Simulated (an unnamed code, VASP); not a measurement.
Two plane-wave programs on Lu

```xyz
2
Lattice="3.5048 0.0000 0.0000 -1.7524 3.0353 0.0000 0.0000 0.0000 5.4697" Properties=species:S:1:pos:R:3 pbc="T T T"
Lu    0.0000    2.0235    1.3674
Lu    1.7524    1.0118    4.1023
```

Alike in both runs: task single point; functional r2SCAN; k mesh 10 × 10 × 6; no spin polarisation.

|  | VASP | unnamed code |
| --- | --- | --- |
| version | VASP 6.6.1 | unnamed code |
| potentials or method | VASP PAW PBE potentials, release 64 (Lu) | plane waves (500 eV) with PAW, scalar-relativistic |
| plane-wave cutoff (eV) | 520 | 500 |
| occupations | methfessel-paxton of order 1, width 0.1 eV | cold, width 0.1 eV |
| valence electrons in the cell | 50 | 50 |

```tsv
	VASP	unnamed code	unnamed code less VASP
pressure (GPa)	0.0	-0.3	-0.31
traceless stress, the component that is largest in VASP (GPa)	-0.39	-0.38	+0.009
```

VASP's potentials were made for PBE, not for r2SCAN.

Neither program's run includes spin-orbit coupling.

Run times:

|  | VASP | unnamed code |
| --- | --- | --- |
| wall time | not given | 9.1 s |
| run on | 1 core | 2 threads |
| processor | Intel Xeon 8259CL | Arm Neoverse V2 |
| launch command | `mpirun -np 1 vasp_std > vasp.out` | `dft run input.yaml --threads 2 --pin off --max-ram 5120MiB --backend cpu --events-out ev --progress --plain --runs-dir out` |

Each run was timed once on a shared host, so it is rough. A run may also have computed things that aren't shown. The unnamed code was a development build.
